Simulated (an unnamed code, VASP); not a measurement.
## Ga2O3 in VASP and in the unnamed code

```
CELL_PARAMETERS angstrom
2.47495 1.42891 4.43535
-2.47495 1.42891 4.43535
0.00000 -2.85783 4.43535
ATOMIC_POSITIONS crystal
Ga 0.85595 0.85595 0.85595
Ga 0.64405 0.64405 0.64405
Ga 0.14405 0.14405 0.14405
Ga 0.35595 0.35595 0.35595
O 0.05312 0.44688 0.75000
O 0.75000 0.05312 0.44688
O 0.44688 0.75000 0.05312
O 0.94688 0.55312 0.25000
O 0.25000 0.94688 0.55312
O 0.55312 0.25000 0.94688
```

Change from the starting cell: strained cell.

Alike in both runs: functional PBE; k mesh 6 × 6 × 6; occupations gaussian, width 0.02 eV; no spin polarisation.

The unnamed code relaxed the structure, and its values are those at the end. VASP's run is a single point on that final structure, the one shown.

|  | VASP | unnamed code |
| --- | --- | --- |
| version | VASP 6.6.1 | unnamed code |
| potentials or method | VASP PAW PBE potentials, release 64 (Ga_d, O_h) | scalar-relativistic, plane waves, PAW |
| plane-wave cutoff (eV) | 1340 | 420 |
| valence electrons in the cell | 88 | 88 |

|  | VASP | unnamed code | unnamed code less VASP |
| --- | --- | --- | --- |
| gap on the k mesh at the Fermi level (eV) | 3.10 | 3.11 | +0.007 |
| least direct gap on the mesh (eV) | 3.37 | 3.38 | +0.007 |
| pressure (GPa) | 16.3 | 15.5 | -0.74 |
| rms of the force components (eV/Å) | 0.012 | 0.001 | -0.0107 |

The unnamed code's warnings: stress scf threshold loose.

Cost of the runs:

- unnamed code: 6 s of wall time on 8 threads of an Arm Neoverse V2, started by `dft run input.yaml --threads 8 --pin off --max-ram 22528MiB --backend cpu --events-out ev --progress --plain --runs-dir out`.

Each run was timed once on a shared host, so it is rough. The unnamed code's time covers its whole relaxation, of 5 steps. The unnamed code was a development build. These times show the scale of the cost.
